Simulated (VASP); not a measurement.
# Si41H16Cl4 in VASP: single point with LDA

Aim: the single point of Si41H16Cl4 with LDA.

All numbers are computed with VASP 6.6.1; they aren't measurements. Logs are shortened: lines on timing, memory, paths and dates and some standing lists are left out, and cuts for length are marked.

## Step 1: The cell of the first run

The cell holds a slab with vacuum, 61 atoms: a = 7.679 Å, b = 15.358 Å, c = 20.256 Å, α = 90.00°, β = 90.00°, γ = 90.00°.

## Step 2: Single point, LDA

INCAR

```
SYSTEM = Si41H16Cl4
PREC = Accurate
ENCUT = 520
EDIFF = 1E-6
ISMEAR = -1
SIGMA = 0.05
LREAL = Auto
LASPH = .True.
NELM = 60
ALGO = Normal
ISIF = 2
LWAVE = .False.
LCHARG = .False.
GGA = CA
NBANDS = 140
LUSENCCL = .False.
```

KPOINTS

```
Automatic mesh
0
Gamma
  2 1 1
  0 0 0
```

POSCAR

```
Si41H16Cl4
1.0
    7.6791800000      0.0000000000      0.0000000000
    0.0000000000     15.3583590000      0.0000000000
    0.0000000000      0.0000000000     20.2555000000
H Si Cl
16 41 4
Direct
    0.4093920000      0.0000000000      0.0493693000
    0.0906080000      0.0000000000      0.0493693000
    0.9093920000      0.0000000000      0.0493693000
    0.5906080000      0.0000000000      0.0493693000
    0.4093920000      0.2500000000      0.0493693000
    0.0906080000      0.2500000000      0.0493693000
    0.9093920000      0.2500000000      0.0493693000
    0.5906080000      0.2500000000      0.0493693000
    0.4093920000      0.5000000000      0.0493693000
    0.0906080000      0.5000000000      0.0493693000
    0.9093920000      0.5000000000      0.0493693000
    0.5906080000      0.5000000000      0.0493693000
    0.4093920000      0.7500000000      0.0493693000
    0.0906080000      0.7500000000      0.0493693000
    0.9093920000      0.7500000000      0.0493693000
    0.5906080000      0.7500000000      0.0493693000
    0.2500000000      0.0000000000      0.0920984000
    0.7500000000      0.0000000000      0.0920984000
    0.2500000000      0.2500000000      0.0920984000
    0.7500000000      0.2500000000      0.0920984000
    0.2500000000      0.5000000000      0.0920984000
    0.7500000000      0.5000000000      0.0920984000
    0.2500000000      0.7500000000      0.0920984000
    0.7500000000      0.7500000000      0.0920984000
    0.2500001912      0.1252261843      0.1547146878
    0.7500010583      0.1252421993      0.1547618808
    0.2499510814      0.3747051701      0.1601599410
    0.7500455266      0.3746670157      0.1602260563
    0.2498973515      0.6252037161      0.1546631508
    0.7500200412      0.6251192299      0.1547107494
    0.2499667219      0.8746732989      0.1599826396
    0.7500241013      0.8746482770      0.1600195233
    0.0000779409      0.1215286783      0.2181508938
    0.4999239763      0.1215291210      0.2181508547
    0.0001652838      0.3766467524      0.2282020477
    0.4998341925      0.3765856898      0.2281251535
   -0.0000191406      0.6214736376      0.2178871388
    0.4999268738      0.6214726510      0.2178296238
    0.0000548169      0.8763647619      0.2278450873
    0.4999390126      0.8763990622      0.2278018567
    0.0001114301      0.0049782762      0.2917004305
    0.4998888274      0.0049785316      0.2916956304
    0.0003526073      0.2455950449      0.2898472463
    0.4996613345      0.2455970692      0.2898446980
    0.0003619537      0.5056561935      0.2918809726
    0.4995778016      0.5055863174      0.2917259923
    0.0000541640      0.7451821855      0.2889028578
    0.4999087053      0.7452053215      0.2888010031
    0.2499999319      0.0324361211      0.3556396580
    0.7499957207      0.0331181566      0.3552119109
    0.2500110911      0.1731804332      0.3201935581
    0.7500058154      0.1735876216      0.3197297189
    0.2501779104      0.5328891661      0.3556999452
    0.7497376426      0.5339215878      0.3555783020
    0.2500790531      0.6751069816      0.3222833990
    0.7498997028      0.6744918748      0.3200238474
    0.2366172187      0.6815247663      0.5173586988
    0.2510917158      0.7788601911      0.4492208932
    0.0186458108      0.6123699022      0.5005594628
    0.4518002510      0.6076676466      0.5098381098
    0.2258828589      0.7365444389      0.6074177166
```

Potentials or basis: VASP PAW LDA potentials, release 64 (H, Si, Cl).

On the command line:

```bash
cat potpaw_LDA.64/H/POTCAR potpaw_LDA.64/Si/POTCAR potpaw_LDA.64/Cl/POTCAR > POTCAR
mpirun -np 1 vasp_std > vasp.out
```

OUTCAR:

```text
SYSTEM = Si41H16Cl4
   PREC = Accurate
   ENCUT = 520
   EDIFF = 1E-6
   ISMEAR = -1
   LREAL = Auto
   LASPH = .True.
   NELM = 60
   ISIF = 2
   GGA = CA

 ion  position               nearest neighbor table
   1  0.409  0.000  0.049-  17 1.50
   2  0.091  0.000  0.049-  17 1.50
   3  0.909  0.000  0.049-  18 1.50
   4  0.591  0.000  0.049-  18 1.50
   5  0.409  0.250  0.049-  19 1.50
   6  0.091  0.250  0.049-  19 1.50
[... 8 lines left out ...]
  15  0.909  0.750  0.049-  24 1.50
  16  0.591  0.750  0.049-  24 1.50
  17  0.250  0.000  0.092-   1 1.50   2 1.50  25 2.30  31 2.37
[... 30 lines left out ...]
  48  0.500  0.745  0.289-  56 2.29  55 2.30  40 2.36  38 2.38
  49  0.250  0.032  0.356-  51 2.28  41 2.35  42 2.35
  50  0.750  0.033  0.355-  52 2.27  42 2.35  41 2.35
  51  0.250  0.173  0.320-  49 2.28  44 2.30  43 2.30  34 2.93  33 2.93
  52  0.750  0.174  0.320-  50 2.27  43 2.30  44 2.30  33 2.93  34 2.93
  53  0.250  0.533  0.356-  55 2.29  46 2.35  45 2.35
  54  0.750  0.534  0.356-  56 2.28  46 2.36  45 2.36
  55  0.250  0.675  0.322-  53 2.29  48 2.30  47 2.30  38 2.97  37 2.97
  56  0.750  0.674  0.320-  54 2.28  48 2.29  47 2.29  37 2.94  38 2.94
  57  0.237  0.682  0.517-  60 2.01  59 2.01  61 2.01  58 2.04
  58  0.251  0.779  0.449-  57 2.04
  59  0.019  0.612  0.501-  57 2.01
  60  0.452  0.608  0.510-  57 2.01
  61  0.226  0.737  0.607-  57 2.01

  LATTYP: Found a simple orthorhombic cell.
 ALAT       =     7.6791800000
 B/A-ratio  =     1.9999998698
 C/A-ratio  =     2.6377165270

  Lattice vectors:

 A1 = (   7.6791800000,   0.0000000000,   0.0000000000)
 A2 = (   0.0000000000,  15.3583590000,   0.0000000000)
 A3 = (   0.0000000000,   0.0000000000,  20.2555000000)

Analysis of symmetry for initial positions (statically):
=====================================================================
 Subroutine PRICEL returns:
 Original cell was already a primitive cell.

 Routine SETGRP: Setting up the symmetry group for a
 simple orthorhombic supercell.

 Subroutine GETGRP returns: Found  1 space group operations
 (whereof  1 operations were pure point group operations)
 out of a pool of  8 trial point group operations.

The static configuration has the point symmetry C_1 .

Analysis of symmetry for dynamics (positions and initial velocities):
=====================================================================
 Subroutine PRICEL returns:
 Original cell was already a primitive cell.

 Routine SETGRP: Setting up the symmetry group for a
[... 212 lines left out ...]
   NELECT =     208.0000    total number of electrons
   NUPDOWN=      -1.0000    fix difference up-down
   EMIN   =  10.00;   EMAX   =-10.00  energy-range for DOS
   EFERMI =   0.00;   METHOD = LEGACY
   ISMEAR =    -1;   SIGMA  =   0.05  broadening in eV -4-tet -1-fermi 0-gaus
   EFERMI_NEDOS =   21; number of points for ismear=-14 and -15
   IALGO  =     38    algorithm
   IMIX   =      4    mixing-type and parameters
     AMIX     =   0.40;   BMIX     =  1.00
     AMIX_MAG =   1.60;   BMIX_MAG =  1.00
  volume/ion in A,a.u.               =      39.16       264.28
  Fermi-wavevector in a.u.,A,eV,Ry     =   0.725596  1.371178  7.163331  0.526490
  Thomas-Fermi vector in A             =   1.816358
   LORBIT       =      0    0 simple, 1 ext, 2 COOP (PROOUT), +10 PAW based schemes
   GGA     = CA    functional components
   LHFCALC =     F    Hartree Fock is set to
   AEXX    =    0.0000 exact exchange contribution
   IVDW    =     0    specifies the selected vdW correction
   LEPSILON=     F    determine dielectric tensor
   LRPA    =     F    only Hartree local field effects (RPA)
 non-spin polarized calculation
  energy-cutoff  :      520.00
  volume of cell :     2388.93
 maximum number of plane-waves:     64403
 NGX is ok and might be reduce to    60

 number of electron     208.0000011 magnetization

 Free energy of the ion-electron system (eV)
  ---------------------------------------------------
  ext. energy  EPLUGINS =         0.00000000
  ---------------------------------------------------
  free energy    TOTEN  =      -298.33525845 eV

  energy without entropy =     -298.33334703  energy(sigma->0) =     -298.33430274

 E-fermi :  -0.5738     XC(G=0):  -4.6596

 val. band max:       -0.9028272086   @ k =   0.5000   0.0000   0.0000
 cond. band min:      -0.2547472074   @ k =   0.0000   0.0000   0.0000
 fundamental gap:      0.6480800012
 Fermi energy:        -0.5738386101

 k-point     1 :       0.0000    0.0000    0.0000
  band No.  band energies     occupation
      1     -18.6516      2.00000
      2     -17.4933      2.00000
      3     -17.3488      2.00000
      4     -17.3406      2.00000
      5     -12.6645      2.00000
      6     -12.4499      2.00000
[... 108 lines left out ...]
    115       0.9995      0.00000
    116       1.1735      0.00000

 k-point     2 :       0.5000    0.0000    0.0000
  band No.  band energies     occupation
      1     -18.6490      2.00000
      2     -17.4915      2.00000
      3     -17.3593      2.00000
      4     -17.3372      2.00000
      5     -12.1152      2.00000
      6     -12.1108      2.00000
[... 108 lines left out ...]
    115       1.3629      0.00000
    116       1.3735      0.00000
 [bands above 116 left out]

------------------------ aborting loop because EDIFF is reached ----------------------------------------

  FORCE on cell =-STRESS in cart. coord.  units (eV):
  Direction    XX          YY          ZZ          XY          YZ          ZX
  --------------------------------------------------------------------------------------
  -------------------------------------------------------------------------------------
  Total       33.0924124     -8.0885127      0.2924588      0.0045053      0.0580788      0.0054588
  in kB       22.1940408     -5.4247112      0.1961429      0.0030216      0.0389516      0.0036611
  external PRESSURE =       5.6551575 kB  Pullay stress =       0.0000000 kB

 VOLUME and BASIS-vectors are now :
 -----------------------------------------------------------------------------
  energy-cutoff  :      520.00
  volume of cell :     2388.93
      direct lattice vectors                 reciprocal lattice vectors
     7.679180000  0.000000000  0.000000000     0.130222237  0.000000000  0.000000000
     0.000000000 15.358359000  0.000000000     0.000000000  0.065111123  0.000000000
     0.000000000  0.000000000 20.255500000     0.000000000  0.000000000  0.049369307

 POSITION                                       TOTAL-FORCE (eV/Angst)
 -----------------------------------------------------------------------------------
      3.14379      0.00000      1.00000        -0.440108     -0.088570     -0.035140
      0.69580      0.00000      1.00000         0.440151     -0.088091     -0.035416
      6.98338      0.00000      1.00000        -0.439344     -0.087461     -0.034037
      4.53539      0.00000      1.00000         0.439248     -0.087846     -0.033750
      3.14379      3.83959      1.00000        -0.477164      0.080263     -0.024261
      0.69580      3.83959      1.00000         0.477073      0.079222     -0.024909
[... 53 lines left out ...]
      3.46946      9.33278     10.32703        -0.022375      0.010884      0.001912
      1.73460     11.31211     12.30355        -0.000009     -0.011353     -0.022941
 -----------------------------------------------------------------------------------
    total drift:                                0.000768     -0.011088     -0.061539

  FREE ENERGIE OF THE ION-ELECTRON SYSTEM (eV)
  ---------------------------------------------------
  free  energy   TOTEN  =      -298.3352584534 eV

  energy  without entropy=     -298.3333470278  energy(sigma->0) =     -298.33430274
```

It took 2.3 min on 1 × NVIDIA H100 80GB with 1 thread of AMD EPYC 7R13 (Zen 3), shared host; peak memory 2.5 GiB.

What came out:

```
Free energy            : -298.3353 eV
Largest force          : 0.484 eV/Å
Band gap on the k mesh : 0.65 eV (least direct gap 0.80 eV)
```

Forces in eV/Å, atoms in the order of the input:
```
H   -0.440 -0.089 -0.035
H    0.440 -0.088 -0.035
H   -0.439 -0.087 -0.034
H    0.439 -0.088 -0.034
H   -0.477  0.080 -0.024
H    0.477  0.079 -0.025
H   -0.477  0.079 -0.024
H    0.477  0.080 -0.023
H   -0.441 -0.096 -0.035
H    0.441 -0.097 -0.036
H   -0.441 -0.099 -0.035
H    0.441 -0.099 -0.035
H   -0.476  0.083 -0.027
H    0.476  0.084 -0.028
H   -0.476  0.082 -0.027
H    0.476  0.082 -0.026
Si  -0.001 -0.211  0.057
Si   0.001 -0.213  0.067
Si  -0.002  0.249  0.046
Si   0.002  0.250  0.051
Si  -0.002 -0.209  0.056
Si   0.001 -0.212  0.063
Si  -0.002  0.222  0.023
Si   0.001  0.217  0.039
Si   0.000  0.003 -0.001
Si   0.000  0.003 -0.001
Si   0.000  0.000  0.001
Si   0.000 -0.001 -0.001
Si   0.000  0.003 -0.003
Si   0.000  0.002 -0.001
Si   0.000  0.001  0.003
Si   0.000  0.001  0.001
Si   0.001 -0.003  0.007
Si  -0.001 -0.003  0.007
Si   0.000  0.003  0.003
Si   0.001  0.002  0.004
Si  -0.002 -0.004  0.004
Si   0.002 -0.003  0.003
Si   0.000 -0.001  0.003
Si   0.000 -0.002  0.004
Si   0.000 -0.004  0.000
Si   0.000 -0.004  0.000
Si   0.000  0.009  0.001
Si   0.000  0.010  0.000
Si   0.002 -0.005  0.003
Si  -0.002 -0.005  0.003
Si   0.002  0.010  0.006
Si  -0.002  0.010  0.004
Si   0.000 -0.009  0.007
Si   0.000 -0.009  0.011
Si   0.000  0.001  0.001
Si   0.000  0.002  0.000
Si   0.001 -0.006  0.006
Si   0.001 -0.009  0.009
Si   0.000  0.005 -0.003
Si  -0.001 -0.002 -0.001
Si   0.005 -0.004  0.002
Cl  -0.003 -0.006  0.016
Cl   0.020  0.016  0.006
Cl  -0.022  0.011  0.002
Cl   0.000 -0.011 -0.023
```

Caveat: there is no dipole correction, which matters where the two faces differ.
